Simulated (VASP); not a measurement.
A run of VASP 6.6.1:

Contents of INCAR:

```
SYSTEM = PtF2
PREC = Accurate ; ENCUT = 600
EDIFF = 1E-6 ; ISMEAR = 0
SIGMA = 0.15 ; LREAL = .FALSE.
LASPH = .TRUE. ; NELM = 120
ALGO = Normal ; ISIF = 2
LWAVE = .FALSE. ; LCHARG = .TRUE.
GGA = PE ; LELF = .TRUE.
LVHAR = .TRUE. ; NBANDS = 19
GGA_COMPAT = .FALSE.
```

KPOINTS

```
Automatic mesh
0
G
  4 4 4
  0 0 0
```

The input POSCAR:

```
PtF2
1.0
    3.9293249918      0.0000000000      0.0000000000
    0.0000000000      3.9293249918      0.0000000000
    0.0000000000      0.0000000000      2.6557394745
Pt F
1 2
Direct
    0.0000000000      0.0000000000      0.5000000000
    0.5000000000      0.0000000000      0.0000000000
    0.0000000000      0.5000000000      0.0000000000
```

Potentials or basis: VASP PAW PBE potentials, release 64 (Pt, F).

Run with:

```bash
$ cat potpaw_PBE.64/Pt/POTCAR potpaw_PBE.64/F/POTCAR > POTCAR
$ mpirun -np 1 vasp_std > vasp.out
```

Hardware: 1 thread of Intel(R) Xeon(R) Platinum 8375C CPU @ 2.90GHz (Ice Lake), with other jobs on the host.

Task: Estimate the wall time of this run.

Result: Wall time 10 s on 1 thread of Intel(R) Xeon(R) Platinum 8375C CPU @ 2.90GHz (Ice Lake) (shared host), peak memory 0.17 GiB. Counts: scf iterations 13, k points 18.
